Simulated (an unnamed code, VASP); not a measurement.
Mg3ScBr3: VASP beside the unnamed code

File INCAR:

```
PREC = Accurate
ENCUT = 600
EDIFF = 1E-6
ISMEAR = 0
SIGMA = 0.1
LREAL = F
LASPH = T
NELM = 100
ALGO = Normal
ISIF = 3
LWAVE = F
LCHARG = F
GGA = PE
IBRION = 2
NSW = 90
EDIFFG = -0.04
```

KPOINTS

```
regular mesh
0
Gamma
  4 4 4
```

The input POSCAR:

```
Mg3ScBr3
1.0
    5.6627772200      0.0000000000      0.0000000000
    0.0000000000      5.6627772200      0.0000000000
    0.0000000000      0.0000000000      5.6627772200
Mg Sc Br
3 1 3
Direct
    0.0000000000      0.5000000000      0.5000000000
    0.5000000000      0.5000000000      0.0000000000
    0.5000000000      0.0000000000      0.5000000000
    0.5000000000      0.5000000000      0.5000000000
    0.0000000000      0.5000000000      0.0000000000
    0.5000000000      0.0000000000      0.0000000000
    0.0000000000      0.0000000000      0.5000000000
```

Input for the unnamed code:

```yaml
crystal:
  lattice:
    - [5.66277722, 0.0, 0.0]
    - [0.0, 5.66277722, 0.0]
    - [0.0, 0.0, 5.66277722]
  atoms:
    - { symbol: Mg, position: [0.0, 0.5, 0.5] }
    - { symbol: Mg, position: [0.5, 0.5, 0.0] }
    - { symbol: Mg, position: [0.5, 0.0, 0.5] }
    - { symbol: Sc, position: [0.5, 0.5, 0.5] }
    - { symbol: Br, position: [0.0, 0.5, 0.0] }
    - { symbol: Br, position: [0.5, 0.0, 0.0] }
    - { symbol: Br, position: [0.0, 0.0, 0.5] }
basis:
  ecutwfc: 420
kpoints:
  mp_grid: { grid: [4, 4, 4] }
hamiltonian:
  xc: pbe
scf:
  occupations: { method: gaussian, width: 0.1 }
  lower_state_search: "off"
output:
  forces: true
  stress: true
  eigenvalues: true
relax:
  adjacent_minimum: "off"
  f_tol: 0.04
  max_steps: 70
  cell: { stress_tol: 0.4 }
```

Change from the starting cell: species swapped into the Ce3GaBr3 type (Pm-3m, No. 221).

Alike in both runs: task relaxation of cell and atoms; functional PBE; k mesh 4 × 4 × 4; occupations gaussian, width 0.1 eV; no spin polarisation.

|  | VASP | unnamed code |
| --- | --- | --- |
| version | VASP 6.6.1 | unnamed code |
| potentials or method | VASP PAW PBE potentials, release 64 (Mg, Sc_sv, Br), cutoff 600 eV | scalar-relativistic, plane waves, PAW |
| valence electrons in the cell | 38 | 62 |

VASP gave:

```
gap on the k mesh at the Fermi level, each at its own relaxed structure (eV) : none
relaxed volume (Å³/atom)                                                     : 31.33
relaxed cell length with the largest relative difference (Å)                 : 6.031
```

Task: Which values does the unnamed code return?

Result: gap on the k mesh at the Fermi level, each at its own relaxed structure (eV): none; relaxed volume (Å³/atom): 30.82; relaxed cell length with the largest relative difference (Å): 5.998.

A gap of «none» marks a metal or a gap that the smearing closes. VASP's potentials hold 38 valence electrons a cell and the unnamed code's 62, so a difference there can come from the potentials and not from the codes.

Noted on VASP's run: the volume moved by over 15 %.

Run times:

- unnamed code: 18 s of wall time on 1 thread of an Arm Neoverse V2, started by `dft run input.yaml --threads 1 --pin off --max-ram 2048MiB --backend cpu --events-out ev --progress --plain --runs-dir out`.

Each time is that of a single run on a host shared with other jobs, which can slow it. The unnamed code's time covers its whole relaxation, of 4 steps. The unnamed code was a development build.
